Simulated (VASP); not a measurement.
**AlIn3N2: single point with PBE**

Crystal: AlIn3N2.

```
Al In N
1.0
     6.29185    0.00000    0.00000
    -3.14592    5.44890    0.00000
     0.00000    0.00000    3.09692
Al In N
1 3 2
Direct
  0.00000 0.00000 0.50000
  0.00000 0.50000 0.00000
  0.50000 0.00000 0.00000
  0.50000 0.50000 0.00000
  0.33333 0.66667 0.50000
  0.66667 0.33333 0.50000
```

The cell was generated, and may not be a known phase.

```json
{"Program": "VASP 6.6.1", "Task": "single point", "Functional": "PBE", "Potentials or basis": "VASP PAW PBE potentials, release 64 (Al, In_d, N)", "Cutoff": "600 eV", "k mesh": "3 × 3 × 4", "Occupations": "gaussian, width 0.15 eV", "Spin": "no spin polarisation"}
```

```yaml
Pressure: 0.2 GPa
Band_gap_on_the_k_mesh: zero (bands 26 and 27 overlap by 1.13 eV)
```

Stress tensor (GPa, compression positive):
```
 0.31  0.00  0.00
 0.00  0.31  0.00
 0.00  0.00 -0.04
```

Levels at points of the mesh, in eV from the Fermi level:
```
           k point  band 23  band 24  band 25  band 26  band 27  band 28  band 29  band 30
(0.00, 0.00, 0.00)    -2.34    -1.47    -0.96    -0.88    -0.88     2.71     2.71     3.01
(0.00, 0.00, 0.50)    -1.91    -1.91    -1.31    -0.96    -0.96     0.05     0.05     2.44
```

Run time: 48 s on 1 thread of Intel Xeon 8481C (shared host), peak memory 0.26 GiB.

Caveat: the k points lie up to 0.51 Å⁻¹ apart, too coarse for converged energies and pressures of a metal; spin-orbit coupling is left out, which moves the levels of the heavy elements.
